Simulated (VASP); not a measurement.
# MnHg (Pm-3m) in VASP: notebook

The runs below take MnHg through single point, with PBE.

Everything below comes from runs of VASP 6.6.1. Logs are shortened: lines on timing, memory, paths and dates and some standing lists are left out, and cuts for length are marked.

### Step 1. The cell of the first run

It takes space group Pm-3m (No. 221, cubic). The conventional cell has a = 3.369 Å, b = 3.369 Å, c = 3.369 Å, α = 90.00°, β = 90.00°, γ = 90.00°. Within 3.8 Å of Mn (site symmetry m-3m) lie 8 Hg at 2.92 Å and 6 Mn at 3.37 Å. Hg (site symmetry m-3m) has 8 Mn at 2.92 Å and 6 Hg at 3.37 Å within 3.8 Å.

### Step 2. Single point, PBE (19.13 Å³/atom)

File INCAR:

```
SYSTEM = MnHg
ALGO = Normal
EDIFF = 1E-6
ENCUT = 520
GGA = PE
ISIF = 2
ISMEAR = -1
LASPH = .TRUE.
LCHARG = .FALSE.
LREAL = .FALSE.
LWAVE = .FALSE.
NBANDS = 20
NELM = 80
PREC = Accurate
SIGMA = 0.1
```

File KPOINTS:

```
k-points
0
G
  10 10 10
  0 0 0
```

File POSCAR:

```
MnHg
1.0
    3.3693539228      0.0000000000      0.0000000000
    0.0000000000      3.3693539228      0.0000000000
    0.0000000000      0.0000000000      3.3693539228
Mn Hg
1 1
Direct
    0.5000000000      0.5000000000      0.5000000000
    0.0000000000      0.0000000000      0.0000000000
```

Potentials or basis: VASP PAW PBE potentials, release 64 (Mn_pv, Hg).

Run with:

```
> cat potpaw_PBE.64/Mn_pv/POTCAR potpaw_PBE.64/Hg/POTCAR > POTCAR
> mpirun -np 1 vasp_std > vasp.out
```

OUTCAR:

```text
SYSTEM = MnHg
   EDIFF = 1E-6
   ENCUT = 520
   GGA = PE
   ISIF = 2
   ISMEAR = -1
   LASPH = .TRUE.
   LREAL = .FALSE.
   NELM = 80
   PREC = Accurate

 ion  position               nearest neighbor table
   1  0.500  0.500  0.500-   2 2.92   2 2.92   2 2.92   2 2.92   2 2.92   2 2.92   2 2.92   2 2.92

   2  0.000  0.000  0.000-   1 2.92   1 2.92   1 2.92   1 2.92   1 2.92   1 2.92   1 2.92   1 2.92

  LATTYP: Found a simple cubic cell.
 ALAT       =     3.3693539228

  Lattice vectors:

 A1 = (   3.3693539228,   0.0000000000,   0.0000000000)
 A2 = (   0.0000000000,   3.3693539228,   0.0000000000)
 A3 = (   0.0000000000,   0.0000000000,   3.3693539228)

Analysis of symmetry for initial positions (statically):
=====================================================================
 Subroutine PRICEL returns:
 Original cell was already a primitive cell.

 Routine SETGRP: Setting up the symmetry group for a
 simple cubic supercell.

 Subroutine GETGRP returns: Found 48 space group operations
 (whereof 48 operations were pure point group operations)
 out of a pool of 48 trial point group operations.

The static configuration has the point symmetry O_h .

Analysis of symmetry for dynamics (positions and initial velocities):
=====================================================================
 Subroutine PRICEL returns:
 Original cell was already a primitive cell.

 Routine SETGRP: Setting up the symmetry group for a
 simple cubic supercell.

 Subroutine GETGRP returns: Found 48 space group operations
 (whereof 48 operations were pure point group operations)
 out of a pool of 48 trial point group operations.

The dynamic configuration has the point symmetry O_h .

 Subroutine INISYM returns: Found 48 space group operations
 (whereof 48 operations are pure point group operations),
 and found     1 'primitive' translations

----------------------------------------------------------------------------------------

                                     Primitive cell

  volume of cell :      38.2507

  direct lattice vectors                    reciprocal lattice vectors
     3.369353923  0.000000000  0.000000000     0.296792804  0.000000000  0.000000000
     0.000000000  3.369353923  0.000000000     0.000000000  0.296792804  0.000000000
     0.000000000  0.000000000  3.369353923     0.000000000  0.000000000  0.296792804

  length of vectors
[... 78 lines left out ...]
   LSORBIT =      F    spin-orbit coupling
   LASPH  =      T    aspherical Exc in radial PAW
   ENCUT  =  520.0 eV  38.22 Ry    6.18 a.u.   6.26  6.26  6.26*2*pi/ulx,y,z
   NELM   =     80;   NELMIN=  2; NELMDL= -5     # of ELM steps
   EDIFF  = 0.1E-05   stopping-criterion for ELM
   LREAL  =      F    real-space projection
   EDIFFG = 0.1E-04   stopping-criterion for IOM
   NSW    =      0    number of steps for IOM
   IBRION =     -1    ionic relax: 0-MD 1-quasi-New 2-CG
   NFREE  =      0    steps in history (QN), initial steepest desc. (CG)
   ISIF   =      2    stress and relaxation
   ISYM   =      2    0-nonsym 1-usesym 2-fastsym
   POTIM  = 0.5000    time-step for ionic-motion
   TEBEG  =    0.0;   TEEND  =   0.0 temperature during run
   PSTRESS=    0.0 pullay stress
   NELECT =      25.0000    total number of electrons
   NUPDOWN=      -1.0000    fix difference up-down
   EMIN   =  10.00;   EMAX   =-10.00  energy-range for DOS
   EFERMI =   0.00;   METHOD = LEGACY
   ISMEAR =    -1;   SIGMA  =   0.10  broadening in eV -4-tet -1-fermi 0-gaus
   EFERMI_NEDOS =   21; number of points for ismear=-14 and -15
   IALGO  =     38    algorithm
   IMIX   =      4    mixing-type and parameters
     AMIX     =   0.40;   BMIX     =  1.00
     AMIX_MAG =   1.60;   BMIX_MAG =  1.00
  volume/ion in A,a.u.               =      19.13       129.06
  Fermi-wavevector in a.u.,A,eV,Ry     =   1.420719  2.684770 27.462579  2.018443
  Thomas-Fermi vector in A             =   2.541605
   LORBIT       =      0    0 simple, 1 ext, 2 COOP (PROOUT), +10 PAW based schemes
   GGA     = PE    functional components
   LHFCALC =     F    Hartree Fock is set to
   AEXX    =    0.0000 exact exchange contribution
   IVDW    =     0    specifies the selected vdW correction
   LEPSILON=     F    determine dielectric tensor
   LRPA    =     F    only Hartree local field effects (RPA)
 non-spin polarized calculation
  energy-cutoff  :      520.00
  volume of cell :       38.25
 maximum number of plane-waves:      1064
 NGX is ok and might be reduce to    28
   NGX = 13   NGY = 13   NGZ = 13

 number of electron      24.9999992 magnetization

 Free energy of the ion-electron system (eV)
  ---------------------------------------------------
  ext. energy  EPLUGINS =         0.00000000
  ---------------------------------------------------
  free energy    TOTEN  =        -6.94538008 eV

  energy without entropy =       -6.74803388  energy(sigma->0) =       -6.84670698

 E-fermi :   4.3105     XC(G=0): -11.4657

 val. band max:        4.2855020633   @ k =   0.3000   0.3000   0.3000
 cond. band min:       4.3108156727   @ k =   0.5000   0.2000   0.1000
 fundamental gap:      0.0253136094
 Fermi energy:         4.3105327683

 k-point     1 :       0.0000    0.0000    0.0000
  band No.  band energies     occupation
      1     -43.2941      2.00000
      2     -43.2941      2.00000
      3     -43.2941      2.00000
      4      -4.1750      2.00000
      5      -3.1667      2.00000
      6      -3.1667      2.00000
[... 541 lines left out ...]
     19      16.7924      0.00000
     20      17.1315      0.00000

 [... further k-points ...]

------------------------ aborting loop because EDIFF is reached ----------------------------------------

  FORCE on cell =-STRESS in cart. coord.  units (eV):
  Direction    XX          YY          ZZ          XY          YZ          ZX
  --------------------------------------------------------------------------------------
  -------------------------------------------------------------------------------------
  Total       -3.8633121     -3.8633121     -3.8633121     -0.0000000      0.0000000     -0.0000000
  in kB     -161.8193614   -161.8193614   -161.8193614     -0.0000000      0.0000000     -0.0000000
  external PRESSURE =    -161.8193614 kB  Pullay stress =       0.0000000 kB

 VOLUME and BASIS-vectors are now :
 -----------------------------------------------------------------------------
  energy-cutoff  :      520.00
  volume of cell :       38.25
      direct lattice vectors                 reciprocal lattice vectors
     3.369353923  0.000000000  0.000000000     0.296792804  0.000000000  0.000000000
     0.000000000  3.369353923  0.000000000     0.000000000  0.296792804  0.000000000
     0.000000000  0.000000000  3.369353923     0.000000000  0.000000000  0.296792804

 POSITION                                       TOTAL-FORCE (eV/Angst)
 -----------------------------------------------------------------------------------
      1.68468      1.68468      1.68468         0.000000      0.000000      0.000000
      0.00000      0.00000      0.00000         0.000000      0.000000      0.000000
 -----------------------------------------------------------------------------------
    total drift:                                0.000000      0.000000      0.000000

  FREE ENERGIE OF THE ION-ELECTRON SYSTEM (eV)
  ---------------------------------------------------
  free  energy   TOTEN  =        -6.9453800841 eV

  energy  without entropy=       -6.7480338834  energy(sigma->0) =       -6.84670698
```

stdout:

```text
POSCAR found type information on POSCAR MnHg
 POSCAR found :  2 types and       2 ions
 scaLAPACK will be used
 LDA part: xc-table for (Slater+PW92), standard interpolation
 POSCAR, INCAR and KPOINTS ok, starting setup
 FFT: planning ... GRIDC
 FFT: planning ... GRID_SOFT
 FFT: planning ... GRID
 WAVECAR not read
 entering main loop
```

It took 57 s on 1 thread of Intel Xeon 8259CL, shared host; peak memory 0.19 GiB.

Results:

* Free energy: -6.9454 eV
* Pressure: -16.2 GPa
* Band gap on the k mesh: zero (an odd number of electrons rules out a gap without spin polarisation)

Levels at points of the mesh, in eV from the Fermi level:
```csv
k point,band 10,band 11,band 12,band 13,band 14,band 15
"(0.00, 0.00, 0.00)",-0.65,-0.65,0.27,0.27,0.27,5.65
"(0.50, 0.00, 0.00)",-3.86,-0.92,-0.47,-0.47,0.11,0.72
"(0.50, 0.50, 0.00)",-0.69,-0.69,-0.44,0.17,0.17,0.46
"(0.50, 0.50, 0.50)",-1.72,-1.72,0.49,0.49,0.77,5.17
```

Caveat: the cell stands under tension; spin-orbit coupling is left out, which moves the levels of the heavy elements; the run has no spin polarisation.

### Step 3. Single point, PBE (20.04 Å³/atom)

This run uses another cell than the first one, of 20.04 Å³/atom.

File INCAR:

```
SYSTEM = MnHg
PREC     = Accurate       ! precision mode
ENCUT    = 520            ! plane-wave cutoff, eV
EDIFF    = 1E-7           ! SCF threshold, eV
ISMEAR   = -1             ! smearing method
SIGMA    = 0.1            ! smearing width, eV
LREAL    = .False.        ! projectors in reciprocal space
LASPH    = .True.         ! aspherical terms in the spheres
NELM     = 100            ! most SCF steps
ALGO     = Normal         ! electronic algorithm
ISIF     = 2              ! what is computed and relaxed
LWAVE    = .False.        ! write WAVECAR
LCHARG   = .False.        ! write CHGCAR
GGA      = PE             ! functional
NBANDS   = 20             ! bands
```

File KPOINTS:

```
regular mesh
0
Gamma
  10 10 10
  0 0 0
```

File POSCAR:

```
MnHg
1.0
    3.4220085827      0.0000000000      0.0000000000
    0.0000000000      3.4220085827      0.0000000000
    0.0000000000      0.0000000000      3.4220085827
Mn Hg
1 1
Direct
    0.5000000000      0.5000000000      0.5000000000
    0.0000000000      0.0000000000      0.0000000000
```

Potentials or basis: VASP PAW PBE potentials, release 64 (Mn_pv, Hg).

Run with:

```
> cat potpaw_PBE.64/Mn_pv/POTCAR potpaw_PBE.64/Hg/POTCAR > POTCAR
> mpirun -np 1 vasp_std > vasp.out
```

Run time: 65 s. Hardware: 1 thread of Intel Xeon 8259CL, shared host; peak memory 0.19 GiB.

It converged, with:

| Quantity | Value |
| --- | --- |
| Free energy | -6.7529 eV |
| Pressure | -17.7 GPa |
| Band gap on the k mesh | zero (an odd number of electrons rules out a gap without spin polarisation) |

Levels at points of the mesh, in eV from the Fermi level:
| k point | band 8 | band 9 | band 10 | band 11 | band 12 | band 13 | band 14 | band 15 | band 16 | band 17 |
| --- | --- | --- | --- | --- | --- | --- | --- | --- | --- | --- |
| (0.00, 0.00, 0.00) | -6.38 | -6.38 | -0.61 | -0.61 | 0.25 | 0.25 | 0.25 | 5.51 | 5.51 | 5.51 |
| (0.50, 0.00, 0.00) | -6.29 | -4.33 | -3.68 | -0.84 | -0.42 | -0.42 | 0.11 | 0.68 | 10.18 | 10.18 |
| (0.50, 0.50, 0.00) | -5.92 | -3.11 | -0.59 | -0.59 | -0.43 | 0.14 | 0.14 | 0.44 | 1.96 | 3.74 |
| (0.50, 0.50, 0.50) | -5.90 | -1.59 | -1.59 | -1.59 | 0.46 | 0.46 | 0.56 | 4.99 | 4.99 | 4.99 |

Caveat: the cell stands under tension; spin-orbit coupling is left out, which moves the levels of the heavy elements; the run has no spin polarisation. Spin polarisation is off, so any magnetic state and its effect on volume and gap are missing.

The gap in the log of VASP goes by the Fermi energy; the results here count the filled bands.